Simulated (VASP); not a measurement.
# Al12H in VASP: notebook, part 2 of 2

VASP 6.6.1. The steps go on from the part before.

### 3 Single point, PBE

File INCAR:

```
ALGO     = Normal         # electronic algorithm
DIPOL    = 0.5 0.5 0.327
EDIFF    = 1E-7           # SCF threshold, eV
ENCUT    = 520            # plane-wave cutoff, eV
GGA      = PE             # functional
IDIPOL   = 3            
ISIF     = 2              # what is computed and relaxed
ISMEAR   = 0              # smearing method
LASPH    = True           # aspherical terms in the spheres
LCHARG   = False          # write CHGCAR
LDIPOL   = True         
LREAL    = False          # projectors in reciprocal space
LWAVE    = False          # write WAVECAR
NBANDS   = 30             # bands
NELM     = 60             # most SCF steps
PREC     = Accurate       # precision mode
SIGMA    = 0.1            # smearing width, eV
```

File KPOINTS:

```
k-points
0
Gamma
  6 6 1
```

File POSCAR:

```
Al12H
1.0
    5.7143028096      0.0000000000      0.0000000000
   -2.8571514048      4.9487313980      0.0000000000
    0.0000000000      0.0000000000     20.1016424997
Al H
12 1
Direct
    0.3333333333      0.1666666667      0.1989887145
    0.3333333333      0.6666666667      0.1989887145
    0.8333333333      0.1666666667      0.1989887145
    0.8333333333      0.6666666667      0.1989887145
    0.1666666667      0.3333333333      0.3134533090
    0.1666666667      0.8333333333      0.3134533090
    0.6666666667      0.3333333333      0.3134533090
    0.6666666667      0.8333333333      0.3134533090
    0.0000000000      0.0000000000      0.4279074459
    0.0000000000      0.5000000000      0.4279074459
    0.5000000000      0.0000000000      0.4279074459
    0.5000000000      0.5000000000      0.4279074459
    0.0833333333      0.3333333333      0.4866492262
```

Potentials or basis: VASP PAW PBE potentials, release 64 (Al, H).

Command:

```console
$ cat potpaw_PBE.64/Al/POTCAR potpaw_PBE.64/H/POTCAR > POTCAR
$ mpirun -np 1 vasp_std > vasp.out
```

OUTCAR:

```text
EDIFF = 1E-7
   ENCUT = 520
   GGA = PE
   ISIF = 2
   ISMEAR = 0
   LASPH = True
   LREAL = False
   NELM = 60
   PREC = Accurate

 ion  position               nearest neighbor table
   1  0.333  0.167  0.199-   5 2.83   6 2.83   7 2.83   4 2.86   2 2.86   2 2.86   4 2.86   3 2.86
                             3 2.86
   2  0.333  0.667  0.199-   6 2.83   5 2.83   8 2.83   3 2.86   1 2.86   1 2.86   3 2.86   4 2.86
                             4 2.86
   3  0.833  0.167  0.199-   7 2.83   8 2.83   5 2.83   4 2.86   2 2.86   4 2.86   2 2.86   1 2.86
                             1 2.86
   4  0.833  0.667  0.199-   8 2.83   7 2.83   6 2.83   3 2.86   1 2.86   3 2.86   1 2.86   2 2.86
                             2 2.86
[... 908 lines left out ...]
    -2.857151405  4.948731398  0.000000000     0.000000000  0.202071990  0.000000000
     0.000000000  0.000000000 20.101642500     0.000000000  0.000000000  0.049747179

 POSITION                                       TOTAL-FORCE (eV/Angst)
 -----------------------------------------------------------------------------------
      1.42858      0.82479      4.00000         0.077777     -0.015091     -0.064506
     -0.00000      3.29915      4.00000         0.028680      0.088992     -0.061064
      4.28573      0.82479      4.00000        -0.105854     -0.064703     -0.028569
      2.85715      3.29915      4.00000        -0.007408     -0.014754     -0.123301
      0.00000      1.64958      6.30093         0.028616     -0.017236      0.281917
     -1.42858      4.12394      6.30093         0.022374      0.057416     -0.067293
      2.85715      1.64958      6.30093        -0.020342      0.020324     -0.026419
      1.42858      4.12394      6.30093         0.100908     -0.050700     -0.057859
      0.00000      0.00000      8.60164         0.045120      0.015323      0.156643
     -1.42858      2.47437      8.60164        -0.141994      0.194360      0.096320
      2.85715      0.00000      8.60164        -0.236139     -0.104991     -0.110646
      1.42858      2.47437      8.60164         0.169546      0.076872      0.016562
     -0.47619      1.64958      9.78245         0.038717     -0.185811     -0.011784
 -----------------------------------------------------------------------------------
    total drift:                                0.000008      0.000008     -0.000196

  FREE ENERGIE OF THE ION-ELECTRON SYSTEM (eV)
  ---------------------------------------------------
  free  energy   TOTEN  =       -45.0509836406 eV

  energy  without entropy=      -45.0322687881  energy(sigma->0) =      -45.04162621

 vacuum level on the upper side and lower side of the slab         4.224         4.120
```

OSZICAR:

```text
N       E                     dE             d eps       ncg     rms          rms(c)
DAV:   1     0.121281014781E+03    0.12128E+03   -0.10954E+04  1200   0.857E+02
DAV:   2    -0.385056175196E+02   -0.15979E+03   -0.15328E+03  1648   0.148E+02
DAV:   3    -0.470310625311E+02   -0.85254E+01   -0.83003E+01  1494   0.344E+01
[... 16 lines left out ...]
DAV:  20    -0.450509122216E+02   -0.15077E-03   -0.18567E-05  1418   0.118E-02    0.194E-03
DAV:  21    -0.450509700483E+02   -0.57827E-04   -0.64285E-06  1452   0.583E-03    0.133E-03
DAV:  22    -0.450509809489E+02   -0.10901E-04   -0.96017E-07  1372   0.257E-03    0.500E-04
DAV:  23    -0.450509832219E+02   -0.22731E-05   -0.16175E-07  1276   0.123E-03    0.308E-04
DAV:  24    -0.450509836771E+02   -0.45518E-06   -0.47068E-08  1072   0.695E-04    0.258E-04
DAV:  25    -0.450509836406E+02    0.36505E-07   -0.78441E-09  1068   0.406E-04
   1 F= -.45050984E+02 E0= -.45041626E+02  d E =-.187149E-01
```

stdout:

```text
POSCAR found type information on POSCAR AlH
 POSCAR found :  2 types and      13 ions
 scaLAPACK will be used
 LDA part: xc-table for (Slater+PW92), standard interpolation
 POSCAR, INCAR and KPOINTS ok, starting setup
 FFT: planning ... GRIDC
 FFT: planning ... GRID_SOFT
 FFT: planning ... GRID
 WAVECAR not read
 entering main loop
```

It took 6.5 min on 1 thread of AMD EPYC 9R45 (Zen 5), shared host; peak memory 0.68 GiB.

What came out:

| Quantity | Value |
| --- | --- |
| Free energy | -45.0510 eV |
| Largest force | 0.284 eV/Å |
| Band gap on the k mesh | zero (an odd number of electrons rules out a gap without spin polarisation) |

Forces in eV/Å, atoms in the order of the input:
```
Al   0.078 -0.015 -0.065
Al   0.029  0.089 -0.061
Al  -0.106 -0.065 -0.029
Al  -0.007 -0.015 -0.123
Al   0.029 -0.017  0.282
Al   0.022  0.057 -0.067
Al  -0.020  0.020 -0.026
Al   0.101 -0.051 -0.058
Al   0.045  0.015  0.157
Al  -0.142  0.194  0.096
Al  -0.236 -0.105 -0.111
Al   0.170  0.077  0.017
H    0.039 -0.186 -0.012
```

Levels at points of the mesh, in eV from the Fermi level:
| k point | band 16 | band 17 | band 18 | band 19 | band 20 | band 21 |
| --- | --- | --- | --- | --- | --- | --- |
| (0.00, 0.00, 0.00) | -2.73 | -1.55 | -0.48 | -0.43 | -0.37 | -0.16 |
| (0.50, 0.00, 0.00) | -0.51 | -0.28 | -0.24 | 0.28 | 0.90 | 0.93 |
| (0.00, 0.50, 0.00) | -0.51 | -0.38 | -0.23 | 0.24 | 0.91 | 0.97 |
| (0.50, 0.50, 0.00) | -0.51 | -0.30 | -0.23 | 0.11 | 0.88 | 0.93 |

### 4 Single point, PBE

File INCAR:

```
PREC = Accurate
ENCUT = 520
EDIFF = 1E-6
ISMEAR = 0
SIGMA = 0.1
LREAL = False
LASPH = True
NELM = 60
ALGO = Normal
ISIF = 2
LWAVE = False
LCHARG = False
LDIPOL = True
IDIPOL = 3
DIPOL = 0.5 0.5 0.327
GGA = PE
NBANDS = 30
```

File KPOINTS:

```
Automatic mesh
0
Gamma
  6 6 1
```

Changes to POSCAR since step 3:

```diff
@@ -20,2 +20,2 @@
     0.5000000000      0.5000000000      0.4279074459
-    0.0833333333      0.3333333333      0.4866492262
+    0.2500000000      0.1666666667      0.4854191340
```

Command:

```console
$ cat potpaw_PBE.64/Al/POTCAR potpaw_PBE.64/H/POTCAR > POTCAR
$ mpirun -np 1 vasp_std > vasp.out
```

It took 7.5 min on 1 thread of AMD EPYC 9R45 (Zen 5), shared host; peak memory 0.68 GiB.

Results (log left out):

* Free energy: -45.1320 eV
* Largest force: 0.508 eV/Å
* Band gap on the k mesh: zero (an odd number of electrons rules out a gap without spin polarisation)

Forces in eV/Å, atoms in the order of the input:
```
Al   0.058 -0.011  0.021
Al  -0.064 -0.018 -0.108
Al  -0.024  0.070 -0.108
Al   0.063 -0.040 -0.120
Al   0.008  0.006  0.233
Al  -0.012  0.001  0.138
Al  -0.003  0.034  0.041
Al  -0.076 -0.010 -0.090
Al  -0.426 -0.275 -0.019
Al  -0.169  0.040 -0.038
Al   0.412 -0.189 -0.050
Al  -0.015  0.198  0.112
H    0.248  0.194 -0.011
```

Levels at points of the mesh, in eV from the Fermi level:
```tsv
k point	band 14	band 15	band 16	band 17	band 18	band 19	band 20	band 21	band 22	band 23
(0.00, 0.00, 0.00)	-2.92	-2.78	-2.76	-1.49	-0.48	-0.44	-0.27	-0.22	-0.17	0.28
(0.50, 0.00, 0.00)	-1.68	-0.68	-0.52	-0.46	-0.25	0.33	0.91	1.10	1.22	1.52
(0.00, 0.50, 0.00)	-1.68	-0.65	-0.52	-0.39	-0.25	0.31	0.90	0.96	1.24	1.46
(0.50, 0.50, 0.00)	-1.67	-0.65	-0.53	-0.33	-0.25	0.38	0.89	0.94	1.21	1.44
```

### 5 Summary

| cell | gap on the mesh (eV) | largest force (eV/Å) |
| --- | --- | --- |
| as given, atomic positions A | none | 0.54 |
| as given, atomic positions B | none | 0.28 |
| as given, atomic positions C | none | 0.51 |

Alike in all rows: task single point; level PBE; potentials or basis VASP PAW PBE potentials, release 64 (Al, H); no spin polarisation; k mesh 6 × 6 × 1; cutoff (eV) 520; smearing gaussian 0.1 eV.

Total energies depend on the potentials used, so only differences within one code and one set of settings carry meaning.
